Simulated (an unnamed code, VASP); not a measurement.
EuS: VASP beside the unnamed code

File INCAR:

```
ALGO = Normal ; EDIFF = 1E-6
ENCUT = 600 ; GGA = PE
GGA_COMPAT = F ; ISIF = 2
ISMEAR = -1 ; ISPIN = 2
LASPH = T ; LCHARG = T
LELF = T ; LMAXMIX = 6
LORBIT = 11 ; LREAL = F
LVHAR = T ; LWAVE = F
MAGMOM = 7 0 ; NBANDS = 22
NELM = 200 ; PREC = Accurate
SIGMA = 0.08
```

File KPOINTS:

```
k-points
0
Gamma
  10 10 10
```

The input POSCAR:

```
EuS
1.0
    0.0000000000      2.9435905519      2.9435905519
    2.9435905519      0.0000000000      2.9435905519
    2.9435905519      2.9435905519      0.0000000000
Eu S
1 1
Direct
    0.0000000000      0.0000000000      0.0000000000
    0.5000000000      0.5000000000      0.5000000000
```

Input for the unnamed code:

```yaml
crystal:
  lattice:
    - [0.0, 2.9435905519, 2.9435905519]
    - [2.9435905519, 0.0, 2.9435905519]
    - [2.9435905519, 2.9435905519, 0.0]
  atoms:
    - { symbol: Eu, position: [0.0, 0.0, 0.0], spin: 7.0 }
    - { symbol: S, position: [0.5, 0.5, 0.5] }
magnetization:
  spin_polarized: true
kpoints:
  mp_grid: { grid: [10, 10, 10] }
scf:
  occupations: { method: fermi_dirac, width: 0.08 }
hamiltonian:
  xc: pbe
  pseudopotentials: { kind: all_electron, lapw: { basis_error: 0.00025 } }
output:
  forces: true
  stress: true
  eigenvalues: true
```

Change from the starting cell: volume scaled by 1.02.

Alike in both runs: task single point; functional PBE; k mesh 10 × 10 × 10; occupations fermi-dirac, width 0.08 eV; collinear spin.

|  | VASP | unnamed code |
| --- | --- | --- |
| version | VASP 6.6.1 | unnamed code |
| potentials or method | VASP PAW PBE potentials, release 64 (Eu, S), cutoff 600 eV | all-electron LAPW, scalar-relativistic |

```tsv
	VASP	unnamed code	unnamed code less VASP
pressure (GPa)	-1.2	-0.9	+0.32
net moment per atom (μB)	3.48	3.48	+0.004
size of the moment on the site where the two differ most (μB)	6.57	6.88	+0.318
```

Site moments also hang on the region over which each program counts them. The unnamed code ran all-electron here, and VASP with PAW potentials.

Neither program's run includes spin-orbit coupling.

Run times:

|  | VASP | unnamed code |
| --- | --- | --- |
| wall time | not given | 54 s |
| run on | 1 core | 1 thread |
| processor | Intel Xeon 6975P-C (Granite Rapids) | not recorded |
| launch command | `mpirun -np 1 vasp_std > vasp.out` | `dft run input.yaml --threads 1 --pin off --max-ram 3072MiB --backend cpu --events-out ev --progress --plain --runs-dir out` |

Each run was timed once on a host shared with other jobs, which can slow it. A run may also have computed things that aren't shown. The unnamed code was a development build.
